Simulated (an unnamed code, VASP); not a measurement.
# One calculation of NaH, two programs

```
Na H
1.0
     0.00000    2.39576    2.39576
     2.39576    0.00000    2.39576
     2.39576    2.39576    0.00000
Na H
1 1
Direct
  0.00000 0.00000 0.00000
  0.50000 0.50000 0.50000
```

Alike in both runs: task single point; functional r2SCAN; k mesh 8 × 8 × 8; occupations gaussian, width 0.02 eV; no spin polarisation.

|  | VASP | unnamed code |
| --- | --- | --- |
| version | VASP 6.6.1 | unnamed code |
| potentials or method | VASP PAW PBE potentials, release 64 (Na_pv, H) | scalar-relativistic, plane waves, PAW |
| plane-wave cutoff (eV) | 550 | 500 |
| valence electrons in the cell | 8 | 10 |

```csv
,VASP,unnamed code,unnamed code less VASP
gap on the k mesh at the Fermi level (eV),4.42,4.41,-0.011
least direct gap on the mesh (eV),5.26,5.27,+0.009
pressure (GPa),-0.2,0.1,+0.29
```

VASP's potentials were made for PBE, not for r2SCAN. VASP's potentials hold 8 valence electrons a cell and the unnamed code's 10, so a difference there can come from the potentials and not from the codes.

How long it took:

|  | VASP | unnamed code |
| --- | --- | --- |
| wall time | not given | 1.1 s |
| run on | 1 core | 2 threads |
| processor | AMD EPYC 7R13 (Zen 3) | Arm Neoverse V1 |
| launch command | `mpirun -np 1 vasp_std > vasp.out` | `dft run input.yaml --threads 2 --pin off --max-ram 5120MiB --backend cpu --events-out ev --progress --plain --runs-dir out` |

Each run was timed once on a host shared with other jobs, which can slow it. A time includes anything else that the run computed. The unnamed code was a development build. These times show the scale of the cost.
